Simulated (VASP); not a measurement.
Here is a VASP 6.6.1 calculation.

Contents of INCAR:

```
SYSTEM = GaAs
PREC     = Accurate       ! precision mode
ENCUT    = 500            ! plane-wave cutoff, eV
EDIFF    = 1E-6           ! SCF threshold, eV
ISMEAR   = 0              ! smearing method
SIGMA    = 0.01           ! smearing width, eV
LREAL    = .FALSE.        ! projectors in reciprocal space
LASPH    = .TRUE.         ! aspherical terms in the spheres
NELM     = 120            ! most SCF steps
ALGO     = Normal         ! electronic algorithm
ISIF     = 2              ! what is computed and relaxed
LWAVE    = .FALSE.        ! write WAVECAR
LCHARG   = .FALSE.        ! write CHGCAR
NBANDS   = 36             ! bands
GGA_COMPAT= .FALSE.
```

File KPOINTS:

```
regular mesh
0
G
  8 8 4
  0 0 0
```

POSCAR

```
GaAs
1.0
    3.9974867661      0.0000000000      0.0000000000
   -1.9987433830      3.4619250907      0.0000000000
    0.0000000000      0.0000000000      9.7918028304
Ga As
3 3
Direct
    0.0000000000      0.0000000000     -0.0000102434
    0.3333333333      0.6666666667      0.3333230899
    0.6666666667      0.3333333333      0.6666564232
    0.0000000000      0.0000000000      0.2500102434
    0.3333333333      0.6666666667      0.5833435768
    0.6666666667      0.3333333333      0.9166769101
```

Potentials or basis: VASP PAW LDA potentials, release 64 (Ga_d, As).

Run with:

```bash
$ cat potpaw_LDA.64/Ga_d/POTCAR potpaw_LDA.64/As/POTCAR > POTCAR
$ mpirun -np 1 vasp_std > vasp.out
```

Q: Estimate the band gap on the k mesh.

A: 0.33 eV.

Q: Estimate the pressure.

A: -1.6 GPa.

Caveat: semilocal functionals underestimate gaps, and a narrow one can read as zero.

Run time: the LDA single point behind this (6 atoms in its input) took 3.6 min on one MPI rank of Intel Xeon (Emerald Rapids). The host was shared, so the time is rough.
